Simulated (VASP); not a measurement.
# Pt3F in VASP: a series of runs

The runs below take Pt3F through single point, with LDA.

All numbers are computed with VASP 6.6.1; they aren't measurements. Logs are shortened: lines on timing, memory, paths and dates and some standing lists are left out, and cuts for length are marked.

**1. The cell of the first run**

The cell holds a slab with vacuum, 4 atoms: a = 2.753 Å, b = 2.753 Å, c = 20.772 Å, α = 90.00°, β = 90.00°, γ = 90.00°.

**2. Single point, LDA, collinear spin**

The input, INCAR:

```
ALGO = Normal ; DIPOL = 0.5 0.5 0.322
EDIFF = 1E-7 ; ENCUT = 520
IDIPOL = 3 ; ISIF = 2
ISMEAR = 0 ; ISPIN = 2
LASPH = True ; LCHARG = False
LDIPOL = True ; LMAXMIX = 4
LORBIT = 11 ; LREAL = False
LWAVE = False ; MAGMOM = 0 0 0 1
NBANDS = 30 ; NELM = 150
PREC = Accurate ; SIGMA = 0.1
```

The input, KPOINTS:

```
k-points
0
Gamma
  10 10 1
```

The input, POSCAR:

```
Pt3F
1.0
    2.7531447025      0.0000000000      0.0000000000
    0.0000000000      2.7531447025      0.0000000000
    0.0000000000      0.0000000000     20.7717313221
Pt F
3 1
Direct
    0.5000000000      0.5000000000      0.1925694078
    0.0000000000      0.0000000000      0.2833832765
    0.5000000000      0.5000000000      0.3741494246
    1.0000000000      0.5000000000      0.4367344821
```

Potentials or basis: VASP PAW LDA potentials, release 64 (Pt, F).

Started as:

```bash
cat potpaw_LDA.64/Pt/POTCAR potpaw_LDA.64/F/POTCAR > POTCAR
mpirun -np 1 vasp_std > vasp.out
```

OUTCAR:

```text
EDIFF = 1E-7
   ENCUT = 520
   ISIF = 2
   ISMEAR = 0
   ISPIN = 2
   LASPH = True
   LORBIT = 11
   LREAL = False
   NELM = 150
   PREC = Accurate

 ion  position               nearest neighbor table
   1  0.500  0.500  0.193-   2 2.71   2 2.71   2 2.71   2 2.71
   2  0.000  0.000  0.283-   3 2.71   3 2.71   3 2.71   3 2.71   1 2.71   1 2.71   1 2.71   1 2.71

   3  0.500  0.500  0.374-   4 1.89   4 1.89   2 2.71   2 2.71   2 2.71   2 2.71
   4  0.000  0.500  0.437-   3 1.89   3 1.89

  LATTYP: Found a simple tetragonal cell.
 ALAT       =     2.7531447025
 C/A-ratio  =     7.5447292339

  Lattice vectors:

 A1 = (   2.7531447025,   0.0000000000,   0.0000000000)
 A2 = (   0.0000000000,   2.7531447025,   0.0000000000)
 A3 = (   0.0000000000,   0.0000000000,  20.7717313221)

Analysis of symmetry for initial positions (statically):
=====================================================================
 Subroutine PRICEL returns:
 Original cell was already a primitive cell.

 Routine SETGRP: Setting up the symmetry group for a
 simple tetragonal supercell.

 Subroutine GETGRP returns: Found  4 space group operations
 (whereof  4 operations were pure point group operations)
 out of a pool of 16 trial point group operations.

The static configuration has the point symmetry C_2v.

Analysis of symmetry for dynamics (positions and initial velocities):
=====================================================================
 Subroutine PRICEL returns:
 Original cell was already a primitive cell.

 Routine SETGRP: Setting up the symmetry group for a
 simple tetragonal supercell.

 Subroutine GETGRP returns: Found  4 space group operations
 (whereof  4 operations were pure point group operations)
 out of a pool of 16 trial point group operations.

The dynamic configuration has the point symmetry C_2v.

Analysis of structural, dynamic, and magnetic symmetry:
=====================================================================
 Subroutine PRICEL returns:
 Original cell was already a primitive cell.

 Routine SETGRP: Setting up the symmetry group for a
 simple tetragonal supercell.

 Subroutine GETGRP returns: Found  4 space group operations
 (whereof  4 operations were pure point group operations)
 out of a pool of 16 trial point group operations.

The overall configuration has the point symmetry C_2v.

 Subroutine INISYM returns: Found  4 space group operations
 (whereof  4 operations are pure point group operations),
 and found     1 'primitive' translations

----------------------------------------------------------------------------------------

                                     Primitive cell

  volume of cell :     157.4457

  direct lattice vectors                    reciprocal lattice vectors
     2.753144703  0.000000000  0.000000000     0.363221010  0.000000000  0.000000000
     0.000000000  2.753144703  0.000000000     0.000000000  0.363221010  0.000000000
     0.000000000  0.000000000 20.771731322     0.000000000  0.000000000  0.048142352

  length of vectors
     2.753144703  2.753144703 20.771731322     0.363221010  0.363221010  0.048142352

  position of ions in fractional coordinates (direct lattice)
     0.500000000  0.500000000  0.192569408
     0.000000000  0.000000000  0.283383276
     0.500000000  0.500000000  0.374149425
     0.000000000  0.500000000  0.436734482

  ion indices of the primitive-cell ions
   primitive index   ion index
                 1           1
                 2           2
                 3           3
                 4           4

----------------------------------------------------------------------------------------

 KPOINTS: k-points

Automatic generation of k-mesh.
 Grid dimensions read from file:
 generate k-points for:   10   10    1

 Generating k-lattice:

  Cartesian coordinates                     Fractional coordinates (reciprocal lattice)
     0.036322101  0.000000000  0.000000000     0.100000000  0.000000000  0.000000000
     0.000000000  0.036322101  0.000000000     0.000000000  0.100000000  0.000000000
     0.000000000  0.000000000  0.048142352     0.000000000  0.000000000  1.000000000

  Length of vectors
     0.036322101  0.036322101  0.048142352

  Shift w.r.t. Gamma in fractional coordinates (k-lattice)
     0.000000000  0.000000000  0.000000000

 Subroutine IBZKPT returns following result:
 ===========================================

 Found     36 irreducible k-points:

 Following reciprocal coordinates:
            Coordinates               Weight
  0.000000  0.000000  0.000000      1.000000
  0.100000  0.000000  0.000000      2.000000
  0.000000  0.100000  0.000000      2.000000
  0.200000  0.000000  0.000000      2.000000
  0.000000  0.200000  0.000000      2.000000
  0.300000  0.000000  0.000000      2.000000
[... 16 lines left out ...]
 -0.200000  0.300000  0.000000      4.000000
  0.400000  0.200000  0.000000      4.000000
 [... further k-points ...]
   k-points           NKPTS =     36   k-points in BZ     NKDIM =     36   number of bands    NBANDS=     30
   number of dos      NEDOS =    301   number of ions     NIONS =      4
   total plane-waves  NPLWV =  64000
   dimension x,y,z NGX =    20 NGY =   20 NGZ =  160
   dimension x,y,z NGXF=    40 NGYF=   40 NGZF=  320
   ions per type =               3   1
   NGX,Y,Z   is equivalent  to a cutoff of  12.08, 12.08, 12.81 a.u.
   NGXF,Y,Z  is equivalent  to a cutoff of  24.15, 24.15, 25.61 a.u.
 SYSTEM =  unknown system
   PREC   = accura    normal or accurate (medium, high low for compatibility)
   ISTART =      0    job   : 0-new  1-cont  2-samecut
   ICHARG =      2    charge: 1-file 2-atom 10-const
   ISPIN  =      2    spin polarized calculation?
   LNONCOLLINEAR =      F non collinear calculations
   LSORBIT =      F    spin-orbit coupling
   LASPH  =      T    aspherical Exc in radial PAW
   ENCUT  =  520.0 eV  38.22 Ry    6.18 a.u.   5.12  5.12 38.62*2*pi/ulx,y,z
   NELM   =    150;   NELMIN=  2; NELMDL= -5     # of ELM steps
   EDIFF  = 0.1E-06   stopping-criterion for ELM
   LREAL  =      F    real-space projection
   EDIFFG = 0.1E-05   stopping-criterion for IOM
   NSW    =      0    number of steps for IOM
   IBRION =     -1    ionic relax: 0-MD 1-quasi-New 2-CG
   NFREE  =      0    steps in history (QN), initial steepest desc. (CG)
   ISIF   =      2    stress and relaxation
   ISYM   =      2    0-nonsym 1-usesym 2-fastsym
   POTIM  = 0.5000    time-step for ionic-motion
   TEBEG  =    0.0;   TEEND  =   0.0 temperature during run
   PSTRESS=    0.0 pullay stress
   NELECT =      37.0000    total number of electrons
   NUPDOWN=      -1.0000    fix difference up-down
   EMIN   =  10.00;   EMAX   =-10.00  energy-range for DOS
   EFERMI =   0.00;   METHOD = LEGACY
   ISMEAR =     0;   SIGMA  =   0.10  broadening in eV -4-tet -1-fermi 0-gaus
   EFERMI_NEDOS =   21; number of points for ismear=-14 and -15
   IALGO  =     38    algorithm
   IMIX   =      4    mixing-type and parameters
     AMIX     =   0.40;   BMIX     =  1.00
     AMIX_MAG =   1.60;   BMIX_MAG =  1.00
  volume/ion in A,a.u.               =      39.36       265.62
  Fermi-wavevector in a.u.,A,eV,Ry     =   1.010257  1.909109 13.886364  1.020619
  Thomas-Fermi vector in A             =   2.143235
   LORBIT       =     11    0 simple, 1 ext, 2 COOP (PROOUT), +10 PAW based schemes
   GGA     = CA    functional components
   LHFCALC =     F    Hartree Fock is set to
   AEXX    =    0.0000 exact exchange contribution
   IVDW    =     0    specifies the selected vdW correction
   LEPSILON=     F    determine dielectric tensor
   LRPA    =     F    only Hartree local field effects (RPA)
 spin polarized calculation
 Gauss-broadening in eV      SIGMA  =   0.10
  energy-cutoff  :      520.00
  volume of cell :      157.45
 maximum number of plane-waves:      4280
   NGX = 11   NGY = 11   NGZ = 77

 dipolmoment           0.000000      0.000000      0.013470 electrons x Angstroem

 number of electron      37.0000005 magnetization       0.0000184

 dipolmoment           0.000000      0.000000     -0.009155 electrons x Angstroem

 Free energy of the ion-electron system (eV)
  ---------------------------------------------------
  ext. energy  EPLUGINS =         0.00000000
  ---------------------------------------------------
  free energy    TOTEN  =       -23.88182284 eV

  energy without entropy =      -23.85309367  energy(sigma->0) =      -23.86745826

 E-fermi :  -0.4742     XC(G=0):  -5.1969

 val. band max:       -0.4820227955   @ k =   0.5000   0.5000   0.0000
 cond. band min:      -0.4683303017   @ k =   0.4000   0.0000   0.0000
 fundamental gap:      0.0136924938
 Fermi energy:        -0.4741764251

 spin component 1

 k-point     1 :       0.0000    0.0000    0.0000
  band No.  band energies     occupation
      1     -26.1044      1.00000
      2     -10.4437      1.00000
      3      -9.3795      1.00000
      4      -9.0963      1.00000
      5      -7.4252      1.00000
      6      -7.2453      1.00000
[... 22 lines left out ...]
     29      10.9083      0.00000
     30      11.9781      0.00000

 k-point     2 :       0.1000    0.0000    0.0000
  band No.  band energies     occupation
      1     -26.0817      1.00000
      2     -10.2258      1.00000
      3      -9.5002      1.00000
      4      -8.8345      1.00000
      5      -7.3346      1.00000
      6      -7.0495      1.00000
[... 22 lines left out ...]
     29      11.0273      0.00000
     30      11.1576      0.00000

 k-point     3 :       0.0000    0.1000    0.0000
  band No.  band energies     occupation
      1     -26.0803      1.00000
      2     -10.2944      1.00000
      3      -9.2365      1.00000
      4      -9.0798      1.00000
      5      -7.2468      1.00000
      6      -7.0851      1.00000
[... 682 lines left out ...]
     29      10.4823      0.00000
     30      10.8484      0.00000

 k-point    24 :       0.4000    0.2000    0.0000
  band No.  band energies     occupation
      1     -25.8344      1.00000
      2      -9.7994      1.00000
      3      -8.3492      1.00000
      4      -7.6739      1.00000
      5      -6.6946      1.00000
      6      -6.6182      1.00000
[... 22 lines left out ...]
     29      10.1262      0.00000
     30      11.4998      0.00000

 [... further k-points ...]

 spin component 2

 k-point     1 :       0.0000    0.0000    0.0000
  band No.  band energies     occupation
      1     -26.1044      1.00000
      2     -10.4437      1.00000
      3      -9.3795      1.00000
      4      -9.0963      1.00000
      5      -7.4252      1.00000
      6      -7.2453      1.00000
[... 22 lines left out ...]
     29      10.9120      0.00000
     30      11.9812      0.00000

 k-point     2 :       0.1000    0.0000    0.0000
  band No.  band energies     occupation
      1     -26.0817      1.00000
      2     -10.2258      1.00000
      3      -9.5002      1.00000
      4      -8.8345      1.00000
      5      -7.3346      1.00000
      6      -7.0495      1.00000
[... 22 lines left out ...]
     29      11.0295      0.00000
     30      11.1598      0.00000

 k-point     3 :       0.0000    0.1000    0.0000
  band No.  band energies     occupation
      1     -26.0803      1.00000
      2     -10.2944      1.00000
      3      -9.2365      1.00000
      4      -9.0798      1.00000
      5      -7.2468      1.00000
      6      -7.0851      1.00000
[... 682 lines left out ...]
     29      10.4858      0.00000
     30      10.8515      0.00000

 k-point    24 :       0.4000    0.2000    0.0000
  band No.  band energies     occupation
      1     -25.8344      1.00000
      2      -9.7994      1.00000
      3      -8.3492      1.00000
      4      -7.6739      1.00000
      5      -6.6946      1.00000
      6      -6.6182      1.00000
[... 22 lines left out ...]
     29      10.1292      0.00000
     30      11.5021      0.00000

 [... further k-points ...]

------------------------ aborting loop because EDIFF is reached ----------------------------------------

 vacuum level on the upper side and lower side of the slab       (xc-potential included)        -0.201         0.021

  FORCE on cell =-STRESS in cart. coord.  units (eV):
  Direction    XX          YY          ZZ          XY          YZ          ZX
  --------------------------------------------------------------------------------------
  -------------------------------------------------------------------------------------
  Total        8.5920120     -1.0721100      7.1248161      0.0000000      0.0000000      0.0000000
  in kB       87.4328599    -10.9098597     72.5025816      0.0000000      0.0000000      0.0000000
  external PRESSURE =      49.6751939 kB  Pullay stress =       0.0000000 kB

 VOLUME and BASIS-vectors are now :
 -----------------------------------------------------------------------------
  energy-cutoff  :      520.00
  volume of cell :      157.45
      direct lattice vectors                 reciprocal lattice vectors
     2.753144703  0.000000000  0.000000000     0.363221010  0.000000000  0.000000000
     0.000000000  2.753144703  0.000000000     0.000000000  0.363221010  0.000000000
     0.000000000  0.000000000 20.771731322     0.000000000  0.000000000  0.048142352

 POSITION                                       TOTAL-FORCE (eV/Angst)
 -----------------------------------------------------------------------------------
      1.37657      1.37657      4.00000         0.000000      0.000000     -0.073925
      0.00000      0.00000      5.88636         0.000000      0.000000     -0.437451
      1.37657      1.37657      7.77173         0.000000      0.000000     -4.187248
      0.00000      1.37657      9.07173         0.000000      0.000000      4.698624
 -----------------------------------------------------------------------------------
    total drift:                               -0.000000      0.000000      0.000571

  FREE ENERGIE OF THE ION-ELECTRON SYSTEM (eV)
  ---------------------------------------------------
  free  energy   TOTEN  =       -23.8818228402 eV

  energy  without entropy=      -23.8530936722  energy(sigma->0) =      -23.86745826

 vacuum level on the upper side and lower side of the slab         5.166         5.390

 total charge

# of ion       s       p       d       tot
------------------------------------------
    1        0.645   0.452   8.066   9.163
    2        0.661   0.680   8.085   9.426
    3        0.658   0.750   8.147   9.555
    4        1.738   4.341   0.000   6.080
--------------------------------------------------
tot          3.702   6.223  24.298  34.224

 magnetization (x)

# of ion       s       p       d       tot
------------------------------------------
    1        0.000   0.000   0.000   0.000
    2        0.000  -0.000   0.000   0.000
    3       -0.000  -0.000   0.000   0.000
    4       -0.000   0.000   0.000   0.000
--------------------------------------------------
tot          0.000   0.000   0.000   0.000
```

Wall time 4.8 min (1 thread of Intel Xeon 6975P-C (Granite Rapids), shared host); peak memory 0.37 GiB.

What came out:

```
Free energy                                           : -23.8818 eV
Largest force                                         : 4.699 eV/Å
Net moment                                            : 0.00 μB per cell
Valence electrons inside the program's atomic spheres : Pt 9.16, 9.43, 9.55; F 6.08
```

Forces in eV/Å, atoms in the order of the input:
```
Pt   0.000  0.000 -0.074
Pt   0.000  0.000 -0.437
Pt   0.000  0.000 -4.187
F    0.000  0.000  4.699
```

Caveat: spin-orbit coupling is left out, which moves the levels of the heavy elements.

[end of part 1 of 2]
